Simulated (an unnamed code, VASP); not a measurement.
# One calculation of PbO, two programs

```
CELL_PARAMETERS angstrom
4.01617 -0.00805 -0.01133
-0.00805 4.02905 0.03741
-0.01519 0.05015 5.39909
ATOMIC_POSITIONS crystal
Pb 0.50369 0.99518 0.23011
Pb 0.00444 0.50365 0.77043
O 0.99245 0.00528 0.99803
O 0.49943 0.49589 0.00142
```

Change from the starting cell: all atoms moved at random (sigma 0.03 Å), cell strained at random (1 %).

Alike in both runs: task single point; functional r2SCAN; k mesh 6 × 6 × 4; occupations gaussian, width 0.05 eV; no spin polarisation.

```csv
,VASP,unnamed code
version,VASP 6.6.1,unnamed code
potentials or method,"VASP PAW PBE potentials, release 64 (Pb_d, O)","scalar-relativistic, plane waves, PAW"
plane-wave cutoff (eV),520,500
valence electrons in the cell,40,40
```

```tsv
	VASP	unnamed code	unnamed code less VASP
gap on the k mesh at the Fermi level (eV)	1.69	1.69	+0.002
least direct gap on the mesh (eV)	2.49	2.50	+0.011
pressure (GPa)	-3.6	-3.9	-0.37
traceless stress, the component that is largest in VASP (GPa)	-0.76	-0.68	+0.071
rms of the force components (eV/Å)	0.393	0.430	+0.0367
```

VASP's potentials were made for PBE, not for r2SCAN. Atom by atom the forces differ by 0.039 eV/Å (rms over components).

Spin-orbit coupling is off throughout.

Cost of the runs:

- unnamed code: 8.1 s of wall time on 4 threads of an Arm Neoverse V2, started by `dft run input.yaml --threads 4 --pin off --max-ram 7168MiB --backend cpu --events-out ev --progress --plain --runs-dir out`.

Each run was timed once on a shared host, so it is rough. A time includes anything else that the run computed. The unnamed code was a development build. These times show the scale of the cost.
